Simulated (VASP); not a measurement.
# Ga2SbP (P1) in VASP: a series of runs

The runs below take Ga2SbP through single point, with PBE, r2SCAN.

Everything below comes from runs of VASP 6.6.1. Logs are shortened: lines on timing, memory, paths and dates and some standing lists are left out, and cuts for length are marked.

### 1 The cell of the first run

The typed cell holds 16 atoms: a = 8.185 Å, b = 8.185 Å, c = 5.803 Å, α = 90.00°, β = 90.00°, γ = 90.00°.

### 2 Single point, PBE

File INCAR:

```
SYSTEM = Ga2SbP
ALGO = Normal
EDIFF = 1E-6
ENCUT = 400
GGA = PE
GGA_COMPAT = .FALSE.
ISIF = 2
ISMEAR = -1
LASPH = .TRUE.
LCHARG = .FALSE.
LREAL = .FALSE.
LWAVE = .FALSE.
NBANDS = 86
NELM = 120
PREC = Accurate
SIGMA = 0.052
```

File KPOINTS:

```
k-points
0
G
  2 2 2
  0 0 0
```

File POSCAR:

```
Ga2SbP
1.0
    8.1852437475      0.0000000000      0.0000000000
    0.0000000000      8.1852437475      0.0000000000
    0.0000000000      0.0000000000      5.8034925878
P Ga Sb
4 8 4
Direct
    0.0089983881      0.0000752574      0.0034343113
   -0.0120248099      0.4952509815      0.0160437872
    0.5185405751     -0.0121694604     -0.0023080929
    0.4940769175      0.5136185469     -0.0093245574
   -0.0018286566      0.2517940899      0.7784017868
    0.2578827296     -0.0000864971      0.2116246349
    0.0007308274      0.7500195705      0.7890433098
    0.2459659189      0.4951729142      0.2090277504
    0.5048398224      0.2517785742      0.7837451209
    0.7428873455     -0.0026728587      0.2266490359
    0.4929832421      0.7571167324      0.7638808757
    0.7510729295      0.5097864069      0.2317332158
    0.2519771022      0.2419903501      0.4916358480
    0.2519094194      0.7515227634      0.4923330144
    0.7491809883      0.2498976284      0.5034449439
    0.7476225741      0.7500176158      0.5139658499
```

Potentials or basis: VASP PAW PBE potentials, release 64 (P, Ga_d, Sb).

The run is started by

```bash
> cat potpaw_PBE.64/P/POTCAR potpaw_PBE.64/Ga_d/POTCAR potpaw_PBE.64/Sb/POTCAR > POTCAR
> mpirun -np 1 vasp_std > vasp.out
```

OUTCAR:

```text
SYSTEM = Ga2SbP
   EDIFF = 1E-6
   ENCUT = 400
   GGA = PE
   ISIF = 2
   ISMEAR = -1
   LASPH = .TRUE.
   LREAL = .FALSE.
   NELM = 120
   PREC = Accurate

 ion  position               nearest neighbor table
   1  0.009  0.000  0.003-   6 2.37   7 2.40   5 2.44  10 2.53
   2  0.988  0.495  0.016-  12 2.31   8 2.39   5 2.42   7 2.47
   3  0.519  0.988  0.998-  10 2.27  11 2.33   6 2.47   9 2.49
   4  0.494  0.514  0.991-  11 2.39   8 2.40   9 2.46  12 2.53
   5  0.998  0.252  0.778-   2 2.42   1 2.44  15 2.59  13 2.66
   6  0.258  1.000  0.212-   1 2.37   3 2.47  13 2.56  14 2.61
[... 8 lines left out ...]
  15  0.749  0.250  0.503-   9 2.58   5 2.59  10 2.62  12 2.65
  16  0.748  0.750  0.514-  11 2.54  12 2.56   7 2.62  10 2.62

  LATTYP: Found a simple tetragonal cell.
 ALAT       =     8.1852437475
 C/A-ratio  =     0.7090189085

  Lattice vectors:

 A1 = (   8.1852437475,   0.0000000000,   0.0000000000)
 A2 = (   0.0000000000,   8.1852437475,   0.0000000000)
 A3 = (   0.0000000000,   0.0000000000,   5.8034925878)

Analysis of symmetry for initial positions (statically):
=====================================================================
 Subroutine PRICEL returns:
 Original cell was already a primitive cell.

 Routine SETGRP: Setting up the symmetry group for a
 simple tetragonal supercell.

 Subroutine GETGRP returns: Found  1 space group operations
 (whereof  1 operations were pure point group operations)
 out of a pool of 16 trial point group operations.

The static configuration has the point symmetry C_1 .

Analysis of symmetry for dynamics (positions and initial velocities):
=====================================================================
 Subroutine PRICEL returns:
 Original cell was already a primitive cell.

 Routine SETGRP: Setting up the symmetry group for a
 simple tetragonal supercell.

 Subroutine GETGRP returns: Found  1 space group operations
 (whereof  1 operations were pure point group operations)
 out of a pool of 16 trial point group operations.

The dynamic configuration has the point symmetry C_1 .

 Subroutine INISYM returns: Found  1 space group operations
 (whereof  1 operations are pure point group operations),
 and found     1 'primitive' translations

----------------------------------------------------------------------------------------

                                     Primitive cell

  volume of cell :     388.8236

  direct lattice vectors                    reciprocal lattice vectors
     8.185243747  0.000000000  0.000000000     0.122171072  0.000000000  0.000000000
     0.000000000  8.185243747  0.000000000     0.000000000  0.122171072  0.000000000
     0.000000000  0.000000000  5.803492588     0.000000000  0.000000000  0.172310033

  length of vectors
     8.185243747  8.185243747  5.803492588     0.122171072  0.122171072  0.172310033

  position of ions in fractional coordinates (direct lattice)
     0.008998388  0.000075257  0.003434311
     0.987975190  0.495250982  0.016043787
     0.518540575  0.987830540  0.997691907
     0.494076918  0.513618547  0.990675443
     0.998171343  0.251794090  0.778401787
     0.257882730  0.999913503  0.211624635
[... 8 lines left out ...]
     0.749180988  0.249897628  0.503444944
     0.747622574  0.750017616  0.513965850

  ion indices of the primitive-cell ions
   primitive index   ion index
                 1           1
                 2           2
                 3           3
                 4           4
                 5           5
                 6           6
[... 8 lines left out ...]
                15          15
                16          16

----------------------------------------------------------------------------------------

 KPOINTS: k-points

Automatic generation of k-mesh.
 Grid dimensions read from file:
 generate k-points for:    2    2    2

 Generating k-lattice:

  Cartesian coordinates                     Fractional coordinates (reciprocal lattice)
     0.061085536  0.000000000  0.000000000     0.500000000  0.000000000  0.000000000
     0.000000000  0.061085536  0.000000000     0.000000000  0.500000000  0.000000000
     0.000000000  0.000000000  0.086155017     0.000000000  0.000000000  0.500000000

  Length of vectors
     0.061085536  0.061085536  0.086155017

  Shift w.r.t. Gamma in fractional coordinates (k-lattice)
     0.000000000  0.000000000  0.000000000

 Subroutine IBZKPT returns following result:
 ===========================================

 Found      8 irreducible k-points:

 Following reciprocal coordinates:
            Coordinates               Weight
  0.000000  0.000000  0.000000      1.000000
  0.500000  0.000000  0.000000      1.000000
  0.000000  0.500000  0.000000      1.000000
  0.500000  0.500000  0.000000      1.000000
  0.000000  0.000000  0.500000      1.000000
  0.500000  0.000000  0.500000      1.000000
  0.000000  0.500000  0.500000      1.000000
  0.500000  0.500000  0.500000      1.000000
   k-points           NKPTS =      8   k-points in BZ     NKDIM =      8   number of bands    NBANDS=     86
   number of dos      NEDOS =    301   number of ions     NIONS =     16
   total plane-waves  NPLWV = 116640
   dimension x,y,z NGX =    54 NGY =   54 NGZ =   40
   dimension x,y,z NGXF=   108 NGYF=  108 NGZF=   80
   ions per type =               4   8   4
   NGX,Y,Z   is equivalent  to a cutoff of  10.97, 10.97, 11.46 a.u.
   NGXF,Y,Z  is equivalent  to a cutoff of  21.94, 21.94, 22.92 a.u.
 SYSTEM =  Ga2SbP
   PREC   = accura    normal or accurate (medium, high low for compatibility)
   ISTART =      0    job   : 0-new  1-cont  2-samecut
   ICHARG =      2    charge: 1-file 2-atom 10-const
   ISPIN  =      1    spin polarized calculation?
   LNONCOLLINEAR =      F non collinear calculations
   LSORBIT =      F    spin-orbit coupling
   LASPH  =      T    aspherical Exc in radial PAW
   ENCUT  =  400.0 eV  29.40 Ry    5.42 a.u.  13.35 13.35  9.46*2*pi/ulx,y,z
   NELM   =    120;   NELMIN=  2; NELMDL= -5     # of ELM steps
   EDIFF  = 0.1E-05   stopping-criterion for ELM
   LREAL  =      F    real-space projection
[... 7 lines left out ...]
   TEBEG  =    0.0;   TEEND  =   0.0 temperature during run
   PSTRESS=    0.0 pullay stress
   NELECT =     144.0000    total number of electrons
   NUPDOWN=      -1.0000    fix difference up-down
   EMIN   =  10.00;   EMAX   =-10.00  energy-range for DOS
   EFERMI =   0.00;   METHOD = LEGACY
   ISMEAR =    -1;   SIGMA  =   0.05  broadening in eV -4-tet -1-fermi 0-gaus
   EFERMI_NEDOS =   21; number of points for ismear=-14 and -15
   IALGO  =     38    algorithm
   IMIX   =      4    mixing-type and parameters
     AMIX     =   0.40;   BMIX     =  1.00
     AMIX_MAG =   1.60;   BMIX_MAG =  1.00
  volume/ion in A,a.u.               =      24.30       163.99
  Fermi-wavevector in a.u.,A,eV,Ry     =   1.175650  2.221657 18.805337  1.382153
  Thomas-Fermi vector in A             =   2.312027
   LORBIT       =      0    0 simple, 1 ext, 2 COOP (PROOUT), +10 PAW based schemes
   GGA     = PE    functional components
   LHFCALC =     F    Hartree Fock is set to
   AEXX    =    0.0000 exact exchange contribution
   IVDW    =     0    specifies the selected vdW correction
   LEPSILON=     F    determine dielectric tensor
   LRPA    =     F    only Hartree local field effects (RPA)
 non-spin polarized calculation
  energy-cutoff  :      400.00
  volume of cell :      388.82
 maximum number of plane-waves:      7123
 NGX is ok and might be reduce to    54
   NGX = 27   NGY = 27   NGZ = 19

 number of electron     143.9999998 magnetization

 Free energy of the ion-electron system (eV)
  ---------------------------------------------------
  ext. energy  EPLUGINS =         0.00000000
  ---------------------------------------------------
  free energy    TOTEN  =       -63.66148457 eV

  energy without entropy =      -63.63201291  energy(sigma->0) =      -63.64674874

 E-fermi :   5.1042     XC(G=0):  -9.4409

 val. band max:        5.1021959982   @ k =   0.0000   0.0000   0.0000
 cond. band min:       5.2560067388   @ k =   0.0000   0.0000   0.5000
 fundamental gap:      0.1538107406
 Fermi energy:         5.1041935729

 k-point     1 :       0.0000    0.0000    0.0000
  band No.  band energies     occupation
      1     -10.1930      2.00000
      2     -10.1542      2.00000
      3     -10.1409      2.00000
      4     -10.1291      2.00000
      5     -10.1148      2.00000
      6     -10.1040      2.00000
[... 76 lines left out ...]
     83       8.0690      0.00000
     84       8.1445      0.00000

 k-point     2 :       0.5000    0.0000    0.0000
  band No.  band energies     occupation
      1     -10.1915      2.00000
      2     -10.1530      2.00000
      3     -10.1380      2.00000
      4     -10.1245      2.00000
      5     -10.1157      2.00000
      6     -10.1083      2.00000
[... 511 lines left out ...]
     83       8.4765      0.00000
     84       8.6038      0.00000

 k-point     8 :       0.5000    0.5000    0.5000
  band No.  band energies     occupation
      1     -10.1869      2.00000
      2     -10.1506      2.00000
      3     -10.1274      2.00000
      4     -10.1200      2.00000
      5     -10.1102      2.00000
      6     -10.0993      2.00000
[... 76 lines left out ...]
     83       9.2157      0.00000
     84       9.3145      0.00000
 [bands above 84 left out]

------------------------ aborting loop because EDIFF is reached ----------------------------------------

  FORCE on cell =-STRESS in cart. coord.  units (eV):
  Direction    XX          YY          ZZ          XY          YZ          ZX
  --------------------------------------------------------------------------------------
  -------------------------------------------------------------------------------------
  Total        8.1750056      5.3644383      4.8840250      0.0109294      1.4775560      0.9284705
  in kB       33.6857307     22.1045752     20.1249954      0.0450355      6.0883815      3.8258332
  external PRESSURE =      25.3051005 kB  Pullay stress =       0.0000000 kB

 VOLUME and BASIS-vectors are now :
 -----------------------------------------------------------------------------
  energy-cutoff  :      400.00
  volume of cell :      388.82
      direct lattice vectors                 reciprocal lattice vectors
     8.185243747  0.000000000  0.000000000     0.122171072  0.000000000  0.000000000
     0.000000000  8.185243747  0.000000000     0.000000000  0.122171072  0.000000000
     0.000000000  0.000000000  5.803492588     0.000000000  0.000000000  0.172310033

 POSITION                                       TOTAL-FORCE (eV/Angst)
 -----------------------------------------------------------------------------------
      0.07365      0.00062      0.01993        -0.590330      0.112113      0.042810
      8.08682      4.05375      0.09311         0.777370      0.274339     -0.857097
      4.24438      8.08563      5.79010        -1.361172      0.999054     -0.290922
      4.04414      4.20409      5.74938         0.360621     -0.666789      0.327051
      8.17028      2.06100      4.51745         0.256620     -0.234096     -0.063216
      2.11083      8.18454      1.22816         0.260840     -0.256437     -0.061389
[... 8 lines left out ...]
      6.13223      2.04547      2.92174        -0.035970      0.160738     -0.382865
      6.11947      6.13908      2.98280         0.523666      0.291539     -0.227070
 -----------------------------------------------------------------------------------
    total drift:                               -0.000295     -0.000598      0.000903

  FREE ENERGIE OF THE ION-ELECTRON SYSTEM (eV)
  ---------------------------------------------------
  free  energy   TOTEN  =       -63.6614845660 eV

  energy  without entropy=      -63.6320129131  energy(sigma->0) =      -63.64674874
```

It took 6.5 min on 1 thread of Intel Xeon 8259CL, shared host; peak memory 0.41 GiB.

Results:

- Free energy: -63.6615 eV
- Pressure: 2.5 GPa
- Largest force: 1.713 eV/Å

Forces in eV/Å, atoms in the order of the input:
```
P   -0.590  0.112  0.043
P    0.777  0.274 -0.857
P   -1.361  0.999 -0.291
P    0.361 -0.667  0.327
Ga   0.257 -0.234 -0.063
Ga   0.261 -0.256 -0.061
Ga   0.218 -0.128 -0.247
Ga   0.186  0.114  0.558
Ga  -0.380  0.003 -0.043
Ga   1.323 -0.028  0.468
Ga   0.159 -0.408  0.255
Ga  -0.955 -0.452  0.065
Sb   0.132  0.576  0.565
Sb  -0.875 -0.357 -0.109
Sb  -0.036  0.161 -0.383
Sb   0.524  0.292 -0.227
```

Caveat: the k points lie up to 0.54 Å⁻¹ apart; the atoms stand as in a frame of molecular dynamics; spin-orbit coupling is left out, which moves the levels of the heavy elements; forces of over 1 eV/Å act on the atoms, so gaps and moduli don't describe the material at rest.

(Continued in part 2 of 2.)
